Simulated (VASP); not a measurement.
## Mg3SnS: single point with PBEsol

The system is Mg3SnS.

```
CELL_PARAMETERS angstrom
5.02968 0.00000 0.00000
0.00000 5.02968 0.00000
0.00000 0.00000 5.02968
ATOMIC_POSITIONS crystal
Sn 0.00000 0.00000 0.00000
S 0.50000 0.50000 0.50000
Mg 0.50000 0.50000 0.00000
Mg 0.50000 0.00000 0.50000
Mg 0.00000 0.50000 0.50000
```

```
Program             : VASP 6.6.1
Task                : single point
Functional          : PBEsol
Potentials or basis : VASP PAW PBE potentials, release 64 (Sn_d, S, Mg)
Cutoff              : 600 eV
k mesh              : 4 × 4 × 4
Occupations         : gaussian, width 0.05 eV
Spin                : no spin polarisation
```

- Pressure: -5.4 GPa
- Band gap on the k mesh: zero (bands 13 and 14 overlap by 0.01 eV)

Levels at points of the mesh, in eV from the Fermi level:
```csv
k point,band 9,band 10,band 11,band 12,band 13,band 14,band 15,band 16,band 17,band 18
"(0.00, 0.00, 0.00)",-5.32,-5.32,-0.31,-0.31,0.02,0.13,0.13,0.13,3.87,3.87
"(0.50, 0.00, 0.00)",-5.19,-4.90,-3.26,-0.39,-0.39,0.62,1.78,2.11,3.61,3.61
"(0.50, 0.50, 0.00)",-6.17,-5.11,-1.28,-1.28,-0.62,0.59,1.02,1.72,1.72,4.27
"(0.50, 0.50, 0.50)",-5.89,-5.89,-2.39,-2.39,-2.39,2.03,2.03,2.03,4.10,5.28
```

It took 18 s on 1 thread of Intel Xeon 8481C (shared host), peak memory 0.25 GiB.

Caveat: the cell stands under tension; semilocal functionals underestimate gaps, and a narrow one can read as zero; the PAW data sets were made with another functional, which shifts forces and pressure a little; spin-orbit coupling is left out, which moves the levels of the heavy elements.
